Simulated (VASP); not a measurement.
A run of VASP 6.6.1 is set up as follows.

INCAR

```
SYSTEM = CoO
PREC     = Accurate       ! precision mode
ENCUT    = 520            ! plane-wave cutoff, eV
EDIFF    = 1E-7           ! SCF threshold, eV
ISMEAR   = 0              ! smearing method
SIGMA    = 0.1            ! smearing width, eV
LREAL    = .False.        ! projectors in reciprocal space
LASPH    = .True.         ! aspherical terms in the spheres
NELM     = 150            ! most SCF steps
ALGO     = Normal         ! electronic algorithm
ISIF     = 2              ! what is computed and relaxed
LWAVE    = .False.        ! write WAVECAR
LCHARG   = .True.         ! write CHGCAR
ISPIN    = 2              ! spin polarisation
MAGMOM   = 4.62 2.21      ! initial moments
LORBIT   = 11             ! projections on sites
NUPDOWN  = 8.0            ! fixed moment
LMAXMIX  = 4              ! l up to which the mixer works
GGA      = PS             ! functional
LELF     = .True.         ! ELF
LVHAR    = .True.       
NBANDS   = 18             ! bands
```

KPOINTS

```
Automatic mesh
0
Gamma
  18 18 18
  0 0 0
```

POSCAR

```
CoO
1.0
    1.5054695445      0.8691832468      2.4399269062
   -1.5054695445      0.8691832468      2.4399269062
    0.0000000000     -1.7383664936      2.4399269062
Co O
1 1
Direct
    0.0000000000      0.0000000000      0.0000000000
    0.5000000000      0.5000000000      0.5000000000
```

Potentials or basis: VASP PAW PBE potentials, release 64 (Co, O).

Run with:

```bash
$ cat potpaw_PBE.64/Co/POTCAR potpaw_PBE.64/O/POTCAR > POTCAR
$ mpirun -np 1 vasp_std > vasp.out
```

Task: Predict the pressure.

Result: 156.7 GPa.

Stress tensor (GPa, compression positive):
```
156.79   0.00   0.00
  0.00 156.79   0.00
  0.00   0.00 156.44
```

Caveat: the moment is held away from its start; the cell stands under pressure; the PAW data sets were made with another functional, which shifts forces and pressure a little; the total moment is fixed, so each spin has its own Fermi level and the state may be an excited one; a cell with one magnetic atom can't hold antiferromagnetic order, which such compounds often take.

Time and hardware: the PBEsol single point behind this (2 atoms in its input) took 6.1 min (wall time) on one MPI rank of Intel Xeon (Emerald Rapids). The host was shared with other jobs, which can slow a run.
